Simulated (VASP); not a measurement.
Input of a VASP 6.6.1 run:

The input INCAR:

```
ALGO = Normal ; EDIFF = 1E-6
ENCUT = 520 ; GGA = PE
ISIF = 2 ; ISMEAR = 0
LASPH = T ; LCHARG = F
LREAL = F ; LWAVE = F
NBANDS = 16 ; NELM = 100
PREC = Accurate ; SIGMA = 0.15
```

Contents of KPOINTS:

```
k-points
0
Gamma
  14 14 14
```

The input POSCAR:

```
HgTe
1.0
   -0.3402943193      3.0626488740      3.0626488740
    3.0626488740     -0.3402943193      3.0626488740
    3.0626488740      3.0626488740     -0.3402943193
Hg Te
1 1
Direct
    0.0000000000      0.0000000000      0.0000000000
    0.7500000000      0.7500000000      0.7500000000
```

Potentials or basis: VASP PAW PBE potentials, release 64 (Hg, Te).

Run with:

```bash
$ cat potpaw_PBE.64/Hg/POTCAR potpaw_PBE.64/Te/POTCAR > POTCAR
$ mpirun -np 1 vasp_std > vasp.out
```

(1) Estimate the pressure.

(2) Predict the largest force.

## Answers

(1) 7.0 GPa.

(2) 2.312 eV/Å.

Caveat: forces of over 1 eV/Å act on the atoms, so gaps and moduli don't describe the material at rest.

Run time: the PBE single point behind this (2 atoms in its input) needed 2.4 min (wall time) on one MPI rank of Intel Xeon Platinum 8488C (Sapphire Rapids). The host was shared with other jobs, which can slow a run.
